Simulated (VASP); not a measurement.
# TbB2Pd2 (P1) in VASP: single point with PBE

Aim: the single point of TbB2Pd2 with PBE.

Everything below comes from runs of VASP 6.6.1. Logs are shortened: lines on timing, memory, paths and dates and some standing lists are left out, and cuts for length are marked.

## Step 1: The cell of the first run

The typed cell holds 5 atoms: a = 3.723 Å, b = 3.679 Å, c = 5.159 Å, α = 67.01°, β = 67.48°, γ = 88.98°.

## Step 2: Single point, PBE

INCAR

```
SYSTEM = TbB2Pd2
ALGO = Normal ; EDIFF = 1E-6
ENCUT = 600 ; GGA = PE
GGA_COMPAT = .False. ; ISIF = 2
ISMEAR = -1 ; LASPH = .True.
LCHARG = .False. ; LMAXMIX = 6
LREAL = .False. ; LWAVE = .False.
NBANDS = 30 ; NELM = 200
PREC = Accurate ; SIGMA = 0.0539
```

KPOINTS

```
k-points
0
Gamma
  5 5 4
  0 0 0
```

POSCAR

```
TbB2Pd2
1.0
    0.0325630000      3.7230700000     -0.0341300000
    3.6779030000      0.0325630000     -0.0595250000
    1.9277530000      1.9193970000     -4.3838240000
Tb Pd B
1 2 2
Direct
    0.0194010000      0.0046040000      0.9611280000
    0.7480970000      0.2315160000      0.4909260000
    0.2811260000      0.7562400000      0.4583900000
    0.3824140000      0.4035580000      0.2086620000
    0.6031860000      0.5995520000      0.7953170000
```

Potentials or basis: VASP PAW PBE potentials, release 64 (Tb, Pd, B).

Launch:

```
$ cat potpaw_PBE.64/Tb/POTCAR potpaw_PBE.64/Pd/POTCAR potpaw_PBE.64/B/POTCAR > POTCAR
$ mpirun -np 1 vasp_std > vasp.out
```

OUTCAR:

```text
SYSTEM = TbB2Pd2
   EDIFF = 1E-6
   ENCUT = 600
   GGA = PE
   ISIF = 2
   ISMEAR = -1
   LASPH = .True.
   LREAL = .False.
   NELM = 200
   PREC = Accurate

 ion  position               nearest neighbor table
   1  0.019  0.005  0.961-   5 2.67   5 2.71   4 2.71   2 2.72   5 2.73   5 2.74   4 2.79   3 2.80
                             2 2.80   3 2.81   3 2.90   3 2.90   2 2.91   2 2.97
   2  0.748  0.232  0.491-   5 2.17   4 2.19   4 2.27   5 2.36   3 2.57   3 2.58   3 2.62   3 2.71
                             1 2.72   1 2.80   1 2.91   1 2.97
   3  0.281  0.756  0.458-   4 2.10   4 2.18   5 2.36   5 2.37   2 2.57   2 2.58   2 2.62   2 2.71
                             1 2.80   1 2.81   1 2.90   1 2.90
   4  0.382  0.404  0.209-   5 1.79   3 2.10   3 2.18   2 2.19   2 2.27   1 2.71   1 2.79
   5  0.603  0.600  0.795-   4 1.79   2 2.17   2 2.36   3 2.36   3 2.37   1 2.67   1 2.71   1 2.73
                             1 2.74

  LATTYP: Found a triclinic cell.
 ALAT       =     3.6785287891
 B/A-ratio  =     1.4101799764
 C/A-ratio  =     1.4025405358
 COS(alpha) =     0.0020585818
 COS(beta)  =     0.3906265143
 COS(gamma) =     0.6963932540

  Lattice vectors:

 A1 = (   3.6779030000,   0.0325630000,  -0.0595250000)
 A2 = (   3.6453400000,  -3.6905070000,  -0.0253950000)
 A3 = (   1.9277530000,   1.9193970000,  -4.3838240000)

Analysis of symmetry for initial positions (statically):
=====================================================================
 Subroutine PRICEL returns:
 Original cell was already a primitive cell.

 Routine SETGRP: Setting up the symmetry group for a
 triclinic supercell.

 Subroutine GETGRP returns: Found  1 space group operations
 (whereof  1 operations were pure point group operations)
 out of a pool of  2 trial point group operations.

The static configuration has the point symmetry C_1 .

Analysis of symmetry for dynamics (positions and initial velocities):
=====================================================================
 Subroutine PRICEL returns:
 Original cell was already a primitive cell.

 Routine SETGRP: Setting up the symmetry group for a
 triclinic supercell.

 Subroutine GETGRP returns: Found  1 space group operations
 (whereof  1 operations were pure point group operations)
 out of a pool of  2 trial point group operations.

The dynamic configuration has the point symmetry C_1 .

 Subroutine INISYM returns: Found  1 space group operations
 (whereof  1 operations are pure point group operations),
 and found     1 'primitive' translations

----------------------------------------------------------------------------------------

                                     Primitive cell

  volume of cell :      59.3612

  direct lattice vectors                    reciprocal lattice vectors
     0.032563000  3.723070000 -0.034130000    -0.000480084  0.269680225  0.117864661
     3.677903000  0.032563000 -0.059525000     0.273845316 -0.001296408  0.119853764
     1.927753000  1.919397000 -4.383824000    -0.003714624 -0.002081976 -0.230656390

  length of vectors
     3.723368828  3.678528789  5.159285739     0.294312304  0.298927855  0.230695694

  position of ions in fractional coordinates (direct lattice)
     0.019401000  0.004604000  0.961128000
     0.748097000  0.231516000  0.490926000
     0.281126000  0.756240000  0.458390000
     0.382414000  0.403558000  0.208662000
     0.603186000  0.599552000  0.795317000

  ion indices of the primitive-cell ions
   primitive index   ion index
                 1           1
                 2           2
                 3           3
                 4           4
                 5           5

----------------------------------------------------------------------------------------

 KPOINTS: k-points

Automatic generation of k-mesh.
 Grid dimensions read from file:
 generate k-points for:    5    5    4

 Generating k-lattice:

  Cartesian coordinates                     Fractional coordinates (reciprocal lattice)
    -0.000096017  0.053936045  0.023572932     0.200000000 -0.000000000 -0.000000000
     0.054769063 -0.000259282  0.023970753    -0.000000000  0.200000000  0.000000000
    -0.000928656 -0.000520494 -0.057664097     0.000000000 -0.000000000  0.250000000

  Length of vectors
     0.058862461  0.059785571  0.057673923

  Shift w.r.t. Gamma in fractional coordinates (k-lattice)
     0.000000000  0.000000000  0.000000000

 Subroutine IBZKPT returns following result:
 ===========================================

 Found     51 irreducible k-points:

 Following reciprocal coordinates:
            Coordinates               Weight
  0.000000  0.000000  0.000000      1.000000
  0.200000  0.000000  0.000000      2.000000
  0.400000  0.000000  0.000000      2.000000
  0.000000  0.200000  0.000000      2.000000
  0.200000  0.200000  0.000000      2.000000
  0.400000  0.200000 -0.000000      2.000000
[... 16 lines left out ...]
 -0.200000  0.200000  0.250000      2.000000
  0.000000  0.400000  0.250000      2.000000
 [... further k-points ...]
   k-points           NKPTS =     51   k-points in BZ     NKDIM =     51   number of bands    NBANDS=     30
   number of dos      NEDOS =    301   number of ions     NIONS =      5
   total plane-waves  NPLWV =  37800
   dimension x,y,z NGX =    30 NGY =   30 NGZ =   42
   dimension x,y,z NGXF=    60 NGYF=   60 NGZF=   84
   ions per type =               1   2   2
   NGX,Y,Z   is equivalent  to a cutoff of  13.39, 13.56, 13.53 a.u.
   NGXF,Y,Z  is equivalent  to a cutoff of  26.79, 27.12, 27.07 a.u.
 SYSTEM =  TbB2Pd2
   PREC   = accura    normal or accurate (medium, high low for compatibility)
   ISTART =      0    job   : 0-new  1-cont  2-samecut
   ICHARG =      2    charge: 1-file 2-atom 10-const
   ISPIN  =      1    spin polarized calculation?
   LNONCOLLINEAR =      F non collinear calculations
   LSORBIT =      F    spin-orbit coupling
   LASPH  =      T    aspherical Exc in radial PAW
   ENCUT  =  600.0 eV  44.10 Ry    6.64 a.u.   7.44  7.35 10.30*2*pi/ulx,y,z
   NELM   =    200;   NELMIN=  2; NELMDL= -5     # of ELM steps
   EDIFF  = 0.1E-05   stopping-criterion for ELM
   LREAL  =      F    real-space projection
   EDIFFG = 0.1E-04   stopping-criterion for IOM
   NSW    =      0    number of steps for IOM
   IBRION =     -1    ionic relax: 0-MD 1-quasi-New 2-CG
   NFREE  =      0    steps in history (QN), initial steepest desc. (CG)
   ISIF   =      2    stress and relaxation
   ISYM   =      2    0-nonsym 1-usesym 2-fastsym
   POTIM  = 0.5000    time-step for ionic-motion
   TEBEG  =    0.0;   TEEND  =   0.0 temperature during run
   PSTRESS=    0.0 pullay stress
   NELECT =      45.0000    total number of electrons
   NUPDOWN=      -1.0000    fix difference up-down
   EMIN   =  10.00;   EMAX   =-10.00  energy-range for DOS
   EFERMI =   0.00;   METHOD = LEGACY
   ISMEAR =    -1;   SIGMA  =   0.05  broadening in eV -4-tet -1-fermi 0-gaus
   EFERMI_NEDOS =   21; number of points for ismear=-14 and -15
   IALGO  =     38    algorithm
   IMIX   =      4    mixing-type and parameters
     AMIX     =   0.40;   BMIX     =  1.00
     AMIX_MAG =   1.60;   BMIX_MAG =  1.00
  volume/ion in A,a.u.               =      11.87        80.12
  Fermi-wavevector in a.u.,A,eV,Ry     =   1.492720  2.820831 30.316660  2.228212
  Thomas-Fermi vector in A             =   2.605212
   LORBIT       =      0    0 simple, 1 ext, 2 COOP (PROOUT), +10 PAW based schemes
   GGA     = PE    functional components
   LHFCALC =     F    Hartree Fock is set to
   AEXX    =    0.0000 exact exchange contribution
   IVDW    =     0    specifies the selected vdW correction
   LEPSILON=     F    determine dielectric tensor
   LRPA    =     F    only Hartree local field effects (RPA)
 non-spin polarized calculation
  energy-cutoff  :      600.00
  volume of cell :       59.36
 maximum number of plane-waves:      2006
 NGX is ok and might be reduce to    30
   NGX = 15   NGY = 15   NGZ = 21

 number of electron      45.0000000 magnetization

 Free energy of the ion-electron system (eV)
  ---------------------------------------------------
  ext. energy  EPLUGINS =         0.00000000
  ---------------------------------------------------
  free energy    TOTEN  =       -29.06022955 eV

  energy without entropy =      -28.73798481  energy(sigma->0) =      -28.89910718

 E-fermi :   8.9718     XC(G=0): -13.1189

 val. band max:        8.9717021697   @ k =   0.2000   0.2000   0.0000
 cond. band min:       8.9724513503   @ k =  -0.2000   0.4000   0.5000
 fundamental gap:      0.0007491806
 Fermi energy:         8.9717695532

 k-point     1 :       0.0000    0.0000    0.0000
  band No.  band energies     occupation
      1     -34.0966      2.00000
      2     -11.5021      2.00000
      3     -11.2246      2.00000
      4     -11.1612      2.00000
      5      -1.8475      2.00000
      6       0.5478      2.00000
[... 22 lines left out ...]
     29      11.6742      0.00000
     30      13.9880      0.00000

 k-point     2 :       0.2000    0.0000    0.0000
  band No.  band energies     occupation
      1     -34.0901      2.00000
      2     -11.5129      2.00000
      3     -11.3691      2.00000
      4     -11.1395      2.00000
      5      -1.2669      2.00000
      6       0.7224      2.00000
[... 22 lines left out ...]
     29      12.0921      0.00000
     30      14.4974      0.00000

 k-point     3 :       0.4000    0.0000    0.0000
  band No.  band energies     occupation
      1     -34.0797      2.00000
      2     -11.6211      2.00000
      3     -11.4938      2.00000
      4     -11.1010      2.00000
      5      -0.2152      2.00000
      6       1.0226      2.00000
[... 22 lines left out ...]
     29      13.3784      0.00000
     30      14.4792      0.00000

 k-point     4 :       0.0000    0.2000    0.0000
  band No.  band energies     occupation
      1     -34.0893      2.00000
      2     -11.5079      2.00000
      3     -11.3270      2.00000
      4     -11.1945      2.00000
      5      -1.2289      2.00000
      6       0.7825      2.00000
[... 22 lines left out ...]
     29      12.2331      0.00000
     30      14.4997      0.00000

 k-point     5 :       0.2000    0.2000    0.0000
  band No.  band energies     occupation
      1     -34.0826      2.00000
      2     -11.5255      2.00000
      3     -11.3337      2.00000
      4     -11.2905      2.00000
      5      -0.7454      2.00000
      6       0.8493      2.00000
[... 22 lines left out ...]
     29      13.4599      0.00000
     30      14.3514      0.00000
[... 526 lines left out ...]
     29      14.2626      0.00000
     30      15.0147      0.00000

 k-point    22 :      -0.4000    0.2000    0.2500
  band No.  band energies     occupation
      1     -34.0730      2.00000
      2     -11.5832      2.00000
      3     -11.4869      2.00000
      4     -11.2518      2.00000
      5      -0.1811      2.00000
      6       1.0583      2.00000
[... 22 lines left out ...]
     29      13.3578      0.00000
     30      14.7863      0.00000

 k-point    23 :      -0.2000    0.2000    0.2500
  band No.  band energies     occupation
      1     -34.0824      2.00000
      2     -11.5279      2.00000
      3     -11.3467      2.00000
      4     -11.2843      2.00000
      5      -0.6542      2.00000
      6       0.7884      2.00000
[... 22 lines left out ...]
     29      13.5420      0.00000
     30      13.9745      0.00000

 k-point    24 :       0.0000    0.4000    0.2500
  band No.  band energies     occupation
      1     -34.0783      2.00000
      2     -11.5842      2.00000
      3     -11.4886      2.00000
      4     -11.1566      2.00000
      5      -0.1904      2.00000
      6       1.4105      2.00000
[... 22 lines left out ...]
     29      13.7716      0.00000
     30      14.5260      0.00000

 [... further k-points ...]

------------------------ aborting loop because EDIFF is reached ----------------------------------------

  FORCE on cell =-STRESS in cart. coord.  units (eV):
  Direction    XX          YY          ZZ          XY          YZ          ZX
  --------------------------------------------------------------------------------------
  -------------------------------------------------------------------------------------
  Total        9.7332820     10.3557853     11.3313297     -0.9312032      1.0806778      1.2433360
  in kB      262.7045141    279.5060860    305.8363533    -25.1334833     29.1678524     33.5580505
  external PRESSURE =     282.6823178 kB  Pullay stress =       0.0000000 kB

 VOLUME and BASIS-vectors are now :
 -----------------------------------------------------------------------------
  energy-cutoff  :      600.00
  volume of cell :       59.36
      direct lattice vectors                 reciprocal lattice vectors
     0.032563000  3.723070000 -0.034130000    -0.000480084  0.269680225  0.117864661
     3.677903000  0.032563000 -0.059525000     0.273845316 -0.001296408  0.119853764
     1.927753000  1.919397000 -4.383824000    -0.003714624 -0.002081976 -0.230656390

 POSITION                                       TOTAL-FORCE (eV/Angst)
 -----------------------------------------------------------------------------------
      1.87038      1.91717     -4.21435         0.191329     -0.154075     -1.291525
      1.82224      3.73504     -2.19145         0.482434      0.689769      0.417073
      3.67419      1.95111     -2.06411         0.242491     -0.820069     -0.797749
      1.89895      1.83740     -0.95181        -0.624250      0.318629      2.483002
      3.75791      3.79176     -3.54280        -0.292005     -0.034254     -0.810800
 -----------------------------------------------------------------------------------
    total drift:                               -0.000208      0.000063      0.000030

  FREE ENERGIE OF THE ION-ELECTRON SYSTEM (eV)
  ---------------------------------------------------
  free  energy   TOTEN  =       -29.0602295473 eV

  energy  without entropy=      -28.7379848110  energy(sigma->0) =      -28.89910718
```

It took 6.6 min on 1 thread of AMD EPYC 7R43 (Zen 3), shared host; peak memory 0.23 GiB.

Results:

| Property | Result |
| --- | --- |
| Free energy | -29.0602 eV |
| Pressure | 28.3 GPa |
| Largest force | 2.580 eV/Å |
| Band gap on the k mesh | zero (an odd number of electrons rules out a gap without spin polarisation) |

Forces in eV/Å, atoms in the order of the input:
```
Tb   0.191 -0.154 -1.292
Pd   0.482  0.690  0.417
Pd   0.242 -0.820 -0.798
B   -0.624  0.319  2.483
B   -0.292 -0.034 -0.811
```

Levels at points of the mesh, in eV from the Fermi level:
```tsv
k point	band 19	band 20	band 21	band 22	band 23	band 24	band 25	band 26	band 27	band 28
(0.00, 0.00, 0.00)	-0.37	-0.34	-0.29	-0.06	0.01	0.06	0.07	0.09	0.32	2.48
(0.00, 0.00, 0.50)	-0.15	-0.05	-0.03	-0.01	-0.01	0.56	0.60	0.72	2.41	4.65
```

Caveat: the k points lie up to 0.38 Å⁻¹ apart, too coarse for converged energies and pressures of a metal; spin-orbit coupling is left out, which moves the levels of the heavy elements; semilocal functionals describe open f shells poorly, which spoils levels, moments and volumes; forces of over 1 eV/Å act on the atoms, so gaps and moduli don't describe the material at rest. Spin polarisation is off, so any magnetic state and its effect on volume and gap are missing.
